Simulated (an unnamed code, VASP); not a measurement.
**Two plane-wave programs on KLiBr2**

The input POSCAR:

```
KLiBr2
1.0
    2.1090867967      1.2176818298      7.1981407372
   -2.1090867967      1.2176818298      7.1981407372
    0.0000000000     -2.4353636596      7.1981407372
Li K Br
1 1 2
Direct
    1.0000000000      0.0000000000      0.0000000000
    0.5000000000      0.5000000000      0.5000000000
    0.2643297204      0.2643297204      0.2643297204
    0.7356702796      0.7356702796      0.7356702796
```

Contents of INCAR.step1:

```
SYSTEM = KLiBr2
PREC = Accurate
ENCUT = 520
ISMEAR = 0
SIGMA = 0.01
LREAL = .FALSE.
LASPH = .TRUE.
NELM = 80
NBANDS = 21
GGA = PE
ALGO = Normal
EDIFF = 1E-4
LWAVE = .TRUE.
LCHARG = .FALSE.
```

INCAR.step2

```
SYSTEM = KLiBr2
PREC = Accurate
ENCUT = 520
EDIFF = 1E-6
ISMEAR = 0
SIGMA = 0.01
LREAL = .FALSE.
LASPH = .TRUE.
NELM = 80
ALGO = Normal
ISIF = 2
LWAVE = .FALSE.
LCHARG = .FALSE.
METAGGA = R2SCAN
LMIXTAU = .TRUE.
NBANDS = 21
ISTART = 1
```

File KPOINTS:

```
regular mesh
0
G
  8 8 8
  0 0 0
```

Input for the unnamed code:

```yaml
crystal:
  lattice:
    - [2.1090867967, 1.2176818298, 7.1981407372]
    - [-2.1090867967, 1.2176818298, 7.1981407372]
    - [0.0, -2.4353636596, 7.1981407372]
  atoms:
    - { symbol: Li, position: [1.0, 0.0, 0.0] }
    - { symbol: K, position: [0.5, 0.5, 0.5] }
    - { symbol: Br, position: [0.2643297204, 0.2643297204, 0.2643297204] }
    - { symbol: Br, position: [0.7356702796, 0.7356702796, 0.7356702796] }
kpoints:
  mp_grid: { grid: [8, 8, 8] }
  band_path:
    path:
      - [0.0, 0.0, 0.0]
      - [0.5, 0.5, 0.5]
      - [0.8142552068, 0.1857447932, 0.5]
      - [0.5, -0.1857447932, 0.1857447932]
      - [0.5, 0.0, 0.0]
      - [0.3428723966, -0.3428723966, 0.0]
      - [0.6571276034, 0.0, 0.3428723966]
      - [0.5, 0.0, 0.5]
      - [-0.052083, -0.052083, -0.010417]
    npoints: 1
hamiltonian:
  xc: r2scan
scf:
  occupations: { method: fixed }
  n_extra_bands: 5
output:
  forces: true
  stress: true
  eigenvalues: true
```

Alike in both runs: task single point; functional r2SCAN; k mesh 8 × 8 × 8; no spin polarisation.

|  | VASP | unnamed code |
| --- | --- | --- |
| version | VASP 6.6.1 | unnamed code |
| potentials or method | VASP PAW PBE potentials, release 64 (Li_sv, K_sv, Br) | plane waves, PAW |
| plane-wave cutoff (eV) | 520 | 500 |
| occupations | gaussian, width 0.01 eV | fixed |
| valence electrons in the cell | 26 | 26 |

```csv
,VASP,unnamed code,unnamed code less VASP
gap on the k mesh at the Fermi level (eV),5.15,5.12,-0.031
rms of the force components (eV/Å),0.006,0.001,-0.0045
```

VASP's potentials were made for PBE, not for r2SCAN. Atom by atom the forces differ by 0.007 eV/Å (rms over components).

Noted on VASP's run: the cutoff is under 1.25 times that of the potentials, so the pressure is a little rough.

Run times:

- unnamed code: 5.2 s of wall time on 2 threads of an Intel Xeon 6975P-C (Granite Rapids), started by `dft run input.yaml --threads 2 --pin off --max-ram 2211MiB --backend cpu --events-out ev --progress --plain --runs-dir out`.

Each time is that of a single run on a shared host, so it is rough. A run may also have computed things that aren't shown. The unnamed code was a development build.
